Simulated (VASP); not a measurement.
# HfB2 in VASP: further runs

HfB2 is run at these levels: PBE, PBEsol; tasks: single point, relaxation of the atoms.

Everything below comes from runs of VASP 6.6.1. Logs are shortened: lines on timing, memory, paths and dates and some standing lists are left out, and cuts for length are marked.

### Step 1. The cell of the first run

It takes space group P6/mmm (No. 191, hexagonal). Conventional cell: a = 3.140 Å, b = 3.140 Å, c = 3.480 Å, α = 90.00°, β = 90.00°, γ = 120.00°. Within 3.3 Å of Hf (site symmetry 6/mmm) lie 12 B at 2.51 Å and 6 Hf at 3.14 Å. Within 2.4 Å of B (site symmetry -6m2) lie 3 B at 1.81 Å.

### Step 2. Single point, PBE

File INCAR:

```
SYSTEM = HfB2
  ALGO = Normal
  EDIFF = 1E-6
  ENCUT = 500
  GGA = PE
  GGA_COMPAT = .False.
  ISIF = 2
  ISMEAR = 0
  LASPH = .True.
  LCHARG = .False.
  LREAL = .False.
  LWAVE = .False.
  NBANDS = 15
  NELM = 120
  PREC = Accurate
  SIGMA = 0.018000000000000002
```

File KPOINTS:

```
k-points
0
Gamma
  10 10 8
  0 0 0
```

File POSCAR:

```
HfB2
1.0
    3.1400000000      0.0000000000      0.0000000000
   -1.5700000000      2.7193197679      0.0000000000
    0.0000000000      0.0000000000      3.4800000000
Hf B
1 2
Direct
    0.0000000000      0.0000000000      0.0000000000
    0.6666666667      0.3333333333      0.5000000000
    0.3333333333      0.6666666667      0.5000000000
```

Potentials or basis: VASP PAW PBE potentials, release 64 (Hf_pv, B).

Run with:

```
$ cat potpaw_PBE.64/Hf_pv/POTCAR potpaw_PBE.64/B/POTCAR > POTCAR
$ mpirun -np 1 vasp_std > vasp.out
```

OUTCAR:

```text
SYSTEM = HfB2
   EDIFF = 1E-6
   ENCUT = 500
   GGA = PE
   ISIF = 2
   ISMEAR = 0
   LASPH = .True.
   LREAL = .False.
   NELM = 120
   PREC = Accurate

 ion  position               nearest neighbor table
   1  0.000  0.000  0.000-   2 2.51   3 2.51   2 2.51   3 2.51   2 2.51   2 2.51   3 2.51   3 2.51
                             2 2.51   2 2.51   3 2.51   3 2.51
   2  0.667  0.333  0.500-   3 1.81   3 1.81   3 1.81   1 2.51   1 2.51   1 2.51   1 2.51   1 2.51
                             1 2.51
   3  0.333  0.667  0.500-   2 1.81   2 1.81   2 1.81   1 2.51   1 2.51   1 2.51   1 2.51   1 2.51
                             1 2.51

  LATTYP: Found a hexagonal cell.
 ALAT       =     3.1400000000
 C/A-ratio  =     1.1082802548

  Lattice vectors:

 A1 = (   3.1400000000,   0.0000000000,   0.0000000000)
 A2 = (  -1.5700000000,   2.7193197679,   0.0000000000)
 A3 = (   0.0000000000,   0.0000000000,   3.4800000000)

Analysis of symmetry for initial positions (statically):
=====================================================================
 Subroutine PRICEL returns:
 Original cell was already a primitive cell.

 Routine SETGRP: Setting up the symmetry group for a
 hexagonal supercell.

 Subroutine GETGRP returns: Found 24 space group operations
 (whereof 24 operations were pure point group operations)
 out of a pool of 24 trial point group operations.

The static configuration has the point symmetry D_6h.

Analysis of symmetry for dynamics (positions and initial velocities):
=====================================================================
 Subroutine PRICEL returns:
 Original cell was already a primitive cell.

 Routine SETGRP: Setting up the symmetry group for a
 hexagonal supercell.

 Subroutine GETGRP returns: Found 24 space group operations
 (whereof 24 operations were pure point group operations)
 out of a pool of 24 trial point group operations.

The dynamic configuration has the point symmetry D_6h.

 Subroutine INISYM returns: Found 24 space group operations
 (whereof 24 operations are pure point group operations),
 and found     1 'primitive' translations

----------------------------------------------------------------------------------------

                                     Primitive cell

  volume of cell :      29.7146

  direct lattice vectors                    reciprocal lattice vectors
     3.140000000  0.000000000  0.000000000     0.318471338  0.183869512  0.000000000
    -1.570000000  2.719319768  0.000000000     0.000000000  0.367739025  0.000000000
     0.000000000  0.000000000  3.480000000     0.000000000  0.000000000  0.287356322

  length of vectors
     3.140000000  3.140000000  3.480000000     0.367739025  0.367739025  0.287356322

  position of ions in fractional coordinates (direct lattice)
     0.000000000  0.000000000  0.000000000
     0.666666667  0.333333333  0.500000000
     0.333333333  0.666666667  0.500000000

  ion indices of the primitive-cell ions
   primitive index   ion index
                 1           1
                 2           2
                 3           3

----------------------------------------------------------------------------------------

 KPOINTS: k-points

Automatic generation of k-mesh.
 Grid dimensions read from file:
 generate k-points for:   10   10    8

 Generating k-lattice:

  Cartesian coordinates                     Fractional coordinates (reciprocal lattice)
     0.031847134  0.018386951  0.000000000     0.100000000  0.000000000  0.000000000
     0.000000000  0.036773902  0.000000000     0.000000000  0.100000000  0.000000000
     0.000000000  0.000000000  0.035919540     0.000000000  0.000000000  0.125000000

  Length of vectors
     0.036773902  0.036773902  0.035919540

  Shift w.r.t. Gamma in fractional coordinates (k-lattice)
     0.000000000  0.000000000  0.000000000

 Subroutine IBZKPT returns following result:
 ===========================================

 Found     70 irreducible k-points:

 Following reciprocal coordinates:
            Coordinates               Weight
  0.000000  0.000000  0.000000      1.000000
  0.100000  0.000000  0.000000      6.000000
  0.200000  0.000000  0.000000      6.000000
  0.300000  0.000000  0.000000      6.000000
  0.400000  0.000000  0.000000      6.000000
  0.500000  0.000000  0.000000      3.000000
[... 16 lines left out ...]
  0.300000  0.100000  0.125000     24.000000
  0.400000  0.100000  0.125000     24.000000
 [... further k-points ...]
   k-points           NKPTS =     70   k-points in BZ     NKDIM =     70   number of bands    NBANDS=     15
   number of dos      NEDOS =    301   number of ions     NIONS =      3
   total plane-waves  NPLWV =  16128
   dimension x,y,z NGX =    24 NGY =   24 NGZ =   28
   dimension x,y,z NGXF=    48 NGYF=   48 NGZF=   56
   ions per type =               1   2
   NGX,Y,Z   is equivalent  to a cutoff of  12.71, 12.71, 13.38 a.u.
   NGXF,Y,Z  is equivalent  to a cutoff of  25.41, 25.41, 26.75 a.u.
 SYSTEM =  HfB2
   PREC   = accura    normal or accurate (medium, high low for compatibility)
   ISTART =      0    job   : 0-new  1-cont  2-samecut
   ICHARG =      2    charge: 1-file 2-atom 10-const
   ISPIN  =      1    spin polarized calculation?
   LNONCOLLINEAR =      F non collinear calculations
   LSORBIT =      F    spin-orbit coupling
   LASPH  =      T    aspherical Exc in radial PAW
   ENCUT  =  500.0 eV  36.75 Ry    6.06 a.u.   5.72  5.72  6.34*2*pi/ulx,y,z
   NELM   =    120;   NELMIN=  2; NELMDL= -5     # of ELM steps
   EDIFF  = 0.1E-05   stopping-criterion for ELM
   LREAL  =      F    real-space projection
[... 7 lines left out ...]
   TEBEG  =    0.0;   TEEND  =   0.0 temperature during run
   PSTRESS=    0.0 pullay stress
   NELECT =      16.0000    total number of electrons
   NUPDOWN=      -1.0000    fix difference up-down
   EMIN   =  10.00;   EMAX   =-10.00  energy-range for DOS
   EFERMI =   0.00;   METHOD = LEGACY
   ISMEAR =     0;   SIGMA  =   0.02  broadening in eV -4-tet -1-fermi 0-gaus
   EFERMI_NEDOS =   21; number of points for ismear=-14 and -15
   IALGO  =     38    algorithm
   IMIX   =      4    mixing-type and parameters
     AMIX     =   0.40;   BMIX     =  1.00
     AMIX_MAG =   1.60;   BMIX_MAG =  1.00
  volume/ion in A,a.u.               =       9.90        66.84
  Fermi-wavevector in a.u.,A,eV,Ry     =   1.331860  2.516850 24.134693  1.773850
  Thomas-Fermi vector in A             =   2.460838
   LORBIT       =      0    0 simple, 1 ext, 2 COOP (PROOUT), +10 PAW based schemes
   GGA     = PE    functional components
   LHFCALC =     F    Hartree Fock is set to
   AEXX    =    0.0000 exact exchange contribution
   IVDW    =     0    specifies the selected vdW correction
   LEPSILON=     F    determine dielectric tensor
   LRPA    =     F    only Hartree local field effects (RPA)
 non-spin polarized calculation
 Gauss-broadening in eV      SIGMA  =   0.02
  energy-cutoff  :      500.00
  volume of cell :       29.71
 maximum number of plane-waves:       770
 NGX is ok and might be reduce to    24

 number of electron      15.9999998 magnetization

 Free energy of the ion-electron system (eV)
  ---------------------------------------------------
  ext. energy  EPLUGINS =         0.00000000
  ---------------------------------------------------
  free energy    TOTEN  =       -26.39699632 eV

  energy without entropy =      -26.39674952  energy(sigma->0) =      -26.39687292

 E-fermi :   7.5063     XC(G=0): -12.5969

 val. band max:        7.5039073475   @ k =   0.2000   0.2000   0.1250
 cond. band min:       7.8043330622   @ k =   0.1000   0.1000   0.2500
 fundamental gap:      0.3004257147
 Fermi energy:         7.5063498231

 k-point     1 :       0.0000    0.0000    0.0000
  band No.  band energies     occupation
      1     -22.9618      2.00000
      2     -22.4722      2.00000
      3     -22.4722      2.00000
      4      -6.0812      2.00000
      5       4.6656      2.00000
      6       4.7735      2.00000
      7       4.7735      2.00000
      8       4.8891      2.00000
      9      11.6965      0.00000
     10      11.6965      0.00000
     11      12.3287      0.00000
     12      12.3287      0.00000
     13      12.6626      0.00000
     14      12.6667      0.00000
     15      12.6667      0.00000

 k-point     2 :       0.1000    0.0000    0.0000
  band No.  band energies     occupation
      1     -22.9493      2.00000
      2     -22.5496      2.00000
      3     -22.4894      2.00000
      4      -5.8658      2.00000
      5       4.1766      2.00000
      6       4.7071      2.00000
      7       4.7592      2.00000
      8       4.8790      2.00000
      9      10.9676      0.00000
     10      11.5469      0.00000
     11      11.5474      0.00000
     12      11.9449      0.00000
     13      13.2996      0.00000
     14      13.6825      0.00000
     15      14.0790      0.00000

 k-point     3 :       0.2000    0.0000    0.0000
  band No.  band energies     occupation
      1     -22.9162      2.00000
      2     -22.7468      2.00000
      3     -22.5339      2.00000
      4      -5.2523      2.00000
      5       2.8481      2.00000
      6       4.3028      2.00000
      7       4.6715      2.00000
      8       5.3113      2.00000
      9       9.8488      0.00000
     10      11.1879      0.00000
     11      11.3911      0.00000
     12      11.8551      0.00000
     13      13.6831      0.00000
     14      14.7752      0.00000
     15      15.5091      0.00000

 k-point     4 :       0.3000    0.0000    0.0000
  band No.  band energies     occupation
      1     -22.9811      2.00000
      2     -22.8751      2.00000
      3     -22.5884      2.00000
      4      -4.3179      2.00000
      5       1.3161      2.00000
      6       3.9022      2.00000
      7       4.4906      2.00000
      8       5.3501      2.00000
      9      10.0697      0.00000
     10      10.7923      0.00000
     11      10.8931      0.00000
     12      11.9715      0.00000
     13      13.7184      0.00000
     14      16.0979      0.00000
     15      17.7846      0.00000
[... 307 lines left out ...]
 k-point    22 :       0.2000    0.1000    0.1250
  band No.  band energies     occupation
      1     -22.9285      2.00000
      2     -22.8765      2.00000
      3     -22.5855      2.00000
      4      -4.4948      2.00000
      5       2.0407      2.00000
      6       3.3891      2.00000
      7       4.0592      2.00000
      8       6.3747      2.00000
      9       8.3603      0.00000
     10      11.2599      0.00000
     11      11.8548      0.00000
     12      12.6634      0.00000
     13      14.2590      0.00000
     14      14.8206      0.00000
     15      16.6523      0.00000

 k-point    23 :       0.3000    0.1000    0.1250
  band No.  band energies     occupation
      1     -23.0710      2.00000
      2     -22.8878      2.00000
      3     -22.6483      2.00000
      4      -3.4903      2.00000
      5       0.5408      2.00000
      6       3.2015      2.00000
      7       3.9018      2.00000
      8       5.8915      2.00000
      9       8.7388      0.00000
     10      11.0008      0.00000
     11      11.9571      0.00000
     12      13.2424      0.00000
     13      15.0495      0.00000
     14      15.7538      0.00000
     15      18.5508      0.00000

 k-point    24 :       0.4000    0.1000    0.1250
  band No.  band energies     occupation
      1     -23.1867      2.00000
      2     -22.8636      2.00000
      3     -22.6869      2.00000
      4      -2.2874      2.00000
      5      -0.9205      2.00000
      6       3.0246      2.00000
      7       3.9064      2.00000
      8       5.4502      2.00000
      9       8.8210      0.00000
     10      11.8020      0.00000
     11      11.8786      0.00000
     12      13.9459      0.00000
     13      15.1699      0.00000
     14      16.1059      0.00000
     15      18.4914      0.00000

 [... further k-points ...]

------------------------ aborting loop because EDIFF is reached ----------------------------------------

  FORCE on cell =-STRESS in cart. coord.  units (eV):
  Direction    XX          YY          ZZ          XY          YZ          ZX
  --------------------------------------------------------------------------------------
  -------------------------------------------------------------------------------------
  Total        0.1324824      0.1324824      0.2972933      0.0000000      0.0000000      0.0000000
  in kB        7.1433098      7.1433098     16.0297422      0.0000000      0.0000000      0.0000000
  external PRESSURE =      10.1054540 kB  Pullay stress =       0.0000000 kB

 VOLUME and BASIS-vectors are now :
 -----------------------------------------------------------------------------
  energy-cutoff  :      500.00
  volume of cell :       29.71
      direct lattice vectors                 reciprocal lattice vectors
     3.140000000  0.000000000  0.000000000     0.318471338  0.183869512  0.000000000
    -1.570000000  2.719319768  0.000000000     0.000000000  0.367739025  0.000000000
     0.000000000  0.000000000  3.480000000     0.000000000  0.000000000  0.287356322

 POSITION                                       TOTAL-FORCE (eV/Angst)
 -----------------------------------------------------------------------------------
      0.00000      0.00000      0.00000        -0.000000      0.000000     -0.000000
      1.57000      0.90644      1.74000         0.000000      0.000000      0.000000
     -0.00000      1.81288      1.74000        -0.000000      0.000000     -0.000000
 -----------------------------------------------------------------------------------
    total drift:                               -0.000000      0.000000      0.000000

  FREE ENERGIE OF THE ION-ELECTRON SYSTEM (eV)
  ---------------------------------------------------
  free  energy   TOTEN  =       -26.3969963177 eV

  energy  without entropy=      -26.3967495163  energy(sigma->0) =      -26.39687292
```

It took 19 s on 1 thread of AMD EPYC 7R13 (Zen 3), shared host; peak memory 0.13 GiB.

What came out:

```yaml
Free_energy: -26.3970 eV
Pressure: 1.0 GPa
Band_gap_on_the_k_mesh: zero (bands 8 and 9 overlap by 0.83 eV)
```

Levels at points of the mesh, in eV from the Fermi level:
| k point | band 5 | band 6 | band 7 | band 8 | band 9 | band 10 | band 11 | band 12 |
| --- | --- | --- | --- | --- | --- | --- | --- | --- |
| (0.00, 0.00, 0.00) | -2.84 | -2.73 | -2.73 | -2.62 | 4.19 | 4.19 | 4.82 | 4.82 |
| (0.50, 0.00, 0.00) | -8.89 | -3.96 | -3.27 | -2.70 | 2.27 | 2.89 | 5.74 | 5.88 |
| (0.00, 0.00, 0.50) | -8.21 | -1.03 | -1.03 | 0.48 | 0.48 | 1.16 | 1.16 | 2.40 |
| (0.50, 0.00, 0.50) | -7.34 | -4.80 | -4.55 | -2.51 | 4.17 | 4.32 | 6.41 | 7.36 |

Caveat: spin-orbit coupling is left out, which moves the levels of the heavy elements.

### Step 3. Single point, PBE

File INCAR:

```
PREC     = Accurate       # precision mode
ENCUT    = 500            # plane-wave cutoff, eV
EDIFF    = 1E-6           # SCF threshold, eV
ISMEAR   = 0              # smearing method
SIGMA    = 0.020999999999999998 # smearing width, eV
LREAL    = False          # projectors in reciprocal space
LASPH    = True           # aspherical terms in the spheres
NELM     = 120            # most SCF steps
ALGO     = Normal         # electronic algorithm
ISIF     = 2              # what is computed and relaxed
LWAVE    = False          # write WAVECAR
LCHARG   = True           # write CHGCAR
GGA      = PE             # functional
LELF     = True           # ELF
LVHAR    = True         
NBANDS   = 15             # bands
GGA_COMPAT= False
```

File KPOINTS:

```
Automatic mesh
0
Gamma
  10 10 8
```

POSCAR is that of step 2.

Potentials or basis: VASP PAW PBE potentials, release 64 (Hf_pv, B).

Run with:

```
$ cat potpaw_PBE.64/Hf_pv/POTCAR potpaw_PBE.64/B/POTCAR > POTCAR
$ mpirun -np 1 vasp_std > vasp.out
```

It took 20 s on 1 thread of AMD EPYC 7R13 (Zen 3), shared host; peak memory 0.13 GiB.

The run converged. Its results:

```
Free energy            : -26.3970 eV
Pressure               : 1.0 GPa
Band gap on the k mesh : zero (bands 8 and 9 overlap by 0.83 eV)
```

Stress tensor (GPa, compression positive):
```
0.72 0.00 0.00
0.00 0.72 0.00
0.00 0.00 1.60
```

Levels at points of the mesh, in eV from the Fermi level:
| k point | band 5 | band 6 | band 7 | band 8 | band 9 | band 10 | band 11 | band 12 |
| --- | --- | --- | --- | --- | --- | --- | --- | --- |
| (0.00, 0.00, 0.00) | -2.84 | -2.73 | -2.73 | -2.62 | 4.19 | 4.19 | 4.82 | 4.82 |
| (0.50, 0.00, 0.00) | -8.89 | -3.97 | -3.27 | -2.70 | 2.27 | 2.89 | 5.74 | 5.88 |
| (0.00, 0.00, 0.50) | -8.21 | -1.03 | -1.03 | 0.48 | 0.48 | 1.16 | 1.16 | 2.40 |
| (0.50, 0.00, 0.50) | -7.35 | -4.80 | -4.55 | -2.51 | 4.17 | 4.32 | 6.41 | 7.36 |

Caveat: spin-orbit coupling is left out, which moves the levels of the heavy elements.

(Part 1 of 2 ends here.)

The gap in the log of VASP goes by the Fermi energy; the results here count the filled bands.